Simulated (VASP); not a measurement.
# InSb in VASP: notebook, part 2 of 2

VASP 6.6.1. Earlier steps stand in the parts before.

### Step 3. Single point, PBE+D3(BJ)

INCAR reads:

```
SYSTEM = InSb
ALGO     = Normal         ! electronic algorithm
DIPOL    = 0.5 0.5 0.382
EDIFF    = 1E-6           ! SCF threshold, eV
ENCUT    = 400            ! plane-wave cutoff, eV
GGA      = PE             ! functional
GGA_COMPAT= .False.      
IDIPOL   = 3            
ISIF     = 2              ! what is computed and relaxed
ISMEAR   = 0              ! smearing method
IVDW     = 12             ! dispersion correction
LASPH    = .True.         ! aspherical terms in the spheres
LCHARG   = .False.        ! write CHGCAR
LDIPOL   = .True.       
LREAL    = .False.        ! projectors in reciprocal space
LWAVE    = .False.        ! write WAVECAR
NBANDS   = 26             ! bands
NELM     = 120            ! most SCF steps
NELMDL   = -8           
PREC     = Accurate       ! precision mode
SIGMA    = 0.05           ! smearing width, eV
```

KPOINTS reads:

```
k-points
0
Gamma
  6 6 1
  0 0 0
```

POSCAR reads:

```
InSb
1.0
    4.6453219063      0.0000000000      0.0000000000
   -2.3226609532      4.0229667796      0.0000000000
    0.0000000000      0.0000000000     19.0491162848
In Sb
2 2
Direct
    0.3333333333      0.6666666667      0.2768925374
    0.0000000000      1.0000000000      0.5285870554
    0.6666666667      0.3333333333      0.2362314310
    0.3333333333      0.6666666667      0.4879259491
```

Potentials or basis: VASP PAW PBE potentials, release 64 (In_d, Sb).

On the command line:

```sh
$ cat potpaw_PBE.64/In_d/POTCAR potpaw_PBE.64/Sb/POTCAR > POTCAR
$ mpirun -np 1 vasp_std > vasp.out
```

Run time: 67 s. Hardware: 1 thread of Intel Xeon Platinum 8559C (Emerald Rapids), shared host; peak memory 0.34 GiB.

The run converged. Its results:

| Quantity | Value |
| --- | --- |
| Free energy | -13.2335 eV |
| Largest force | 0.310 eV/Å |
| Band gap on the k mesh | 0.06 eV, direct |
| Dispersion energy per atom | -0.188 eV |

Forces in eV/Å, atoms in the order of the input:
```
In   0.000  0.000  0.310
In   0.000  0.000 -0.063
Sb   0.000  0.000 -0.018
Sb   0.000  0.000 -0.228
```

Levels at points of the mesh, in eV from the valence-band top:
| k point | band 16 | band 17 | band 18 | band 19 | band 20 | band 21 |
| --- | --- | --- | --- | --- | --- | --- |
| (0.00, 0.00, 0.00) | -0.75 | 0.00 | 0.00 | 0.06 | 0.74 | 1.99 |
| (0.50, 0.00, 0.00) | -1.43 | -1.16 | -0.54 | 0.57 | 1.42 | 1.58 |

Caveat: spin-orbit coupling is left out, which moves the levels of the heavy elements.

### Step 4. Single point, PBE+D3(BJ)

INCAR reads:

```
PREC     = Accurate       # precision mode
ENCUT    = 400            # plane-wave cutoff, eV
EDIFF    = 1E-6           # SCF threshold, eV
ISMEAR   = 0              # smearing method
SIGMA    = 0.05           # smearing width, eV
LREAL    = F              # projectors in reciprocal space
LASPH    = T              # aspherical terms in the spheres
NELM     = 120            # most SCF steps
ALGO     = Normal         # electronic algorithm
ISIF     = 2              # what is computed and relaxed
LWAVE    = F              # write WAVECAR
LCHARG   = F              # write CHGCAR
LDIPOL   = T            
IDIPOL   = 3            
DIPOL    = 0.5 0.5 0.400
GGA      = PE             # functional
IVDW     = 12             # dispersion correction
NBANDS   = 26             # bands
GGA_COMPAT= F            
NELMDL   = -8
```

KPOINTS reads:

```
Automatic mesh
0
Gamma
  6 6 1
```

POSCAR reads:

```
InSb
1.0
    4.6453219063      0.0000000000      0.0000000000
   -2.3226609532      4.0229667796      0.0000000000
    0.0000000000      0.0000000000     19.0491162848
In Sb
2 2
Direct
    0.3333333333      0.6666666667      0.2768925374
    0.0000000000      1.0000000000      0.5642842494
    0.6666666667      0.3333333333      0.2362314310
    0.3333333333      0.6666666667      0.5236231431
```

On the command line:

```sh
$ cat potpaw_PBE.64/In_d/POTCAR potpaw_PBE.64/Sb/POTCAR > POTCAR
$ mpirun -np 1 vasp_std > vasp.out
```

Wall time 63 s (1 thread of Intel Xeon Platinum 8559C (Emerald Rapids), shared host); peak memory 0.34 GiB.

It converged, with:

| Item | Value |
| --- | --- |
| Free energy | -13.0903 eV |
| Largest force | 0.147 eV/Å |
| Band gap on the k mesh | 0.09 eV, direct |
| Dispersion energy per atom | -0.172 eV |

Forces in eV/Å, atoms in the order of the input:
```
In   0.000  0.000  0.147
In   0.000  0.000 -0.039
Sb   0.000  0.000 -0.001
Sb   0.000  0.000 -0.107
```

Levels at points of the mesh, in eV from the valence-band top:
```csv
k point,band 15,band 16,band 17,band 18,band 19,band 20,band 21,band 22
"(0.00, 0.00, 0.00)",-0.66,-0.66,0.00,0.00,0.09,0.74,2.07,3.29
"(0.50, 0.00, 0.00)",-1.82,-1.24,-1.16,-0.53,0.62,1.32,1.67,2.36
```

Caveat: spin-orbit coupling is left out, which moves the levels of the heavy elements.

### Step 5. Single point, PBE+D3(BJ)

INCAR reads:

```
PREC = Accurate ; ENCUT = 400
EDIFF = 1E-6 ; ISMEAR = 0
SIGMA = 0.05 ; LREAL = False
LASPH = True ; NELM = 120
ALGO = Normal ; ISIF = 2
LWAVE = False ; LCHARG = False
LDIPOL = True ; IDIPOL = 3
DIPOL = 0.5 0.5 0.369 ; GGA = PE
IVDW = 12 ; NBANDS = 26
GGA_COMPAT = False ; NELMDL = -8
```

KPOINTS is that of step 4.

POSCAR reads:

```
InSb
1.0
    4.6453219063      0.0000000000      0.0000000000
   -2.3226609532      4.0229667796      0.0000000000
    0.0000000000      0.0000000000     19.0491162848
In Sb
2 2
Direct
    0.3333333333      0.6666666667      0.2768925374
    0.6666666667      0.3333333333      0.5012892011
    0.6666666667      0.3333333333      0.2362314310
    1.0000000000      0.0000000000      0.4606280948
```

On the command line:

```sh
$ cat potpaw_PBE.64/In_d/POTCAR potpaw_PBE.64/Sb/POTCAR > POTCAR
$ mpirun -np 1 vasp_std > vasp.out
```

Run time: 63 s. Hardware: 1 thread of Intel Xeon Platinum 8559C (Emerald Rapids), shared host; peak memory 0.34 GiB.

The run converged. Its results:

| Item | Value |
| --- | --- |
| Free energy | -13.2424 eV |
| Largest force | 0.167 eV/Å |
| Band gap on the k mesh | 0.39 eV, direct |
| Dispersion energy per atom | -0.206 eV |

Forces in eV/Å, atoms in the order of the input:
```
In   0.000  0.000  0.163
In   0.000  0.000  0.003
Sb   0.000  0.000  0.001
Sb   0.000  0.000 -0.167
```

Levels at points of the mesh, in eV from the valence-band top:
```tsv
k point	band 14	band 15	band 16	band 17	band 18	band 19	band 20	band 21	band 22	band 23
(0.00, 0.00, 0.00)	-2.00	-0.43	-0.43	0.00	0.00	0.39	0.77	2.41	3.59	3.59
(0.50, 0.00, 0.00)	-4.97	-1.62	-1.14	-1.13	-0.46	0.58	1.44	1.97	2.66	4.72
```

Caveat: spin-orbit coupling is left out, which moves the levels of the heavy elements.

### Step 6. Single point, PBE+D3(BJ)

INCAR reads:

```
SYSTEM = InSb
ALGO = Normal
DIPOL = 0.5 0.5 0.382
EDIFF = 1E-6
ENCUT = 400
GGA = PE
GGA_COMPAT = .False.
IDIPOL = 3
ISIF = 2
ISMEAR = 0
IVDW = 12
LASPH = .True.
LCHARG = .False.
LDIPOL = .True.
LREAL = .False.
LWAVE = .False.
NBANDS = 26
NELM = 120
NELMDL = -8
PREC = Accurate
SIGMA = 0.05
```

KPOINTS reads:

```
k-points
0
Gamma
  6 6 1
  0 0 0
```

POSCAR reads:

```
InSb
1.0
    4.6453219063      0.0000000000      0.0000000000
   -2.3226609532      4.0229667796      0.0000000000
    0.0000000000      0.0000000000     19.0491162848
In Sb
2 2
Direct
    0.3333333333      0.6666666667      0.2768925374
    0.6666666667      0.3333333333      0.5285870554
    0.6666666667      0.3333333333      0.2362314310
    1.0000000000      0.0000000000      0.4879259491
```

Potentials or basis: VASP PAW PBE potentials, release 64 (In_d, Sb).

On the command line:

```sh
$ cat potpaw_PBE.64/In_d/POTCAR potpaw_PBE.64/Sb/POTCAR > POTCAR
$ mpirun -np 1 vasp_std > vasp.out
```

OUTCAR:

```text
SYSTEM = InSb
   EDIFF = 1E-6
   ENCUT = 400
   GGA = PE
   ISIF = 2
   ISMEAR = 0
   IVDW = 12
   LASPH = .True.
   LREAL = .False.
   NELM = 120
   NELMDL = -8
   PREC = Accurate
 IVDW          = 12

 ion  position               nearest neighbor table
   1  0.333  0.667  0.277-   3 2.79   3 2.79   3 2.79
   2  0.667  0.333  0.529-   4 2.79   4 2.79   4 2.79
   3  0.667  0.333  0.236-   1 2.79   1 2.79   1 2.79
   4  0.000  0.000  0.488-   2 2.79   2 2.79   2 2.79

[... 391 lines left out ...]
  Direction    XX          YY          ZZ          XY          YZ          ZX
  --------------------------------------------------------------------------------------
  -------------------------------------------------------------------------------------
  Total      -0.17778    -0.17778    -0.71026     0.00000    -0.00000    -0.00000
  in kB      -0.80013    -0.80013    -3.19661     0.00000    -0.00000    -0.00000
  external pressure =       -1.60 kB  Pullay stress =        0.00 kB

 VOLUME and BASIS-vectors are now :
 -----------------------------------------------------------------------------
  energy-cutoff  :      400.00
  volume of cell :      355.99
      direct lattice vectors                 reciprocal lattice vectors
     4.645321906  0.000000000  0.000000000     0.215270334  0.124286385  0.000000000
    -2.322660953  4.022966780  0.000000000     0.000000000  0.248572771  0.000000000
     0.000000000  0.000000000 19.049116285     0.000000000  0.000000000  0.052495874

 POSITION                                       TOTAL-FORCE (eV/Angst)
 -----------------------------------------------------------------------------------
     -0.00000      2.68198      5.27456        -0.000000      0.000000      0.130962
      2.32266      1.34099     10.06912        -0.000000      0.000000     -0.019471
      2.32266      1.34099      4.50000        -0.000000      0.000000      0.026075
      0.00000      0.00000      9.29456         0.000000      0.000000     -0.137566
 -----------------------------------------------------------------------------------
    total drift:                                0.000001     -0.000000     -0.000798

  FREE ENERGIE OF THE ION-ELECTRON SYSTEM (eV)
  ---------------------------------------------------
  free  energy   TOTEN  =       -13.1572995667 eV

  energy  without entropy=      -13.1572929142  energy(sigma->0) =      -13.15729624

 vacuum level on the upper side and lower side of the slab         2.966         4.170
```

stdout:

```text
POSCAR found type information on POSCAR InSb
 POSCAR found :  2 types and       4 ions
 scaLAPACK will be used
 LDA part: xc-table for (Slater+PW92), standard interpolation
 POSCAR, INCAR and KPOINTS ok, starting setup
 FFT: planning ... GRIDC
 FFT: planning ... GRID_SOFT
 FFT: planning ... GRID
 WAVECAR not read
 entering main loop
```

It took 64 s on 1 thread of Intel Xeon Platinum 8559C (Emerald Rapids), shared host; peak memory 0.33 GiB.

What came out:

- Free energy: -13.1573 eV
- Largest force: 0.138 eV/Å
- Band gap on the k mesh: 0.24 eV, direct
- Dispersion energy per atom: -0.189 eV

Forces in eV/Å, atoms in the order of the input:
```
In   0.000  0.000  0.131
In   0.000  0.000 -0.019
Sb   0.000  0.000  0.026
Sb   0.000  0.000 -0.138
```

Levels at points of the mesh, in eV from the valence-band top:
```csv
k point,band 15,band 16,band 17,band 18,band 19,band 20,band 21,band 22
"(0.00, 0.00, 0.00)",-0.53,-0.53,0.00,0.00,0.24,0.75,2.26,3.53
"(0.50, 0.00, 0.00)",-1.69,-1.15,-1.12,-0.51,0.60,1.38,1.83,2.46
```

Caveat: spin-orbit coupling is left out, which moves the levels of the heavy elements.
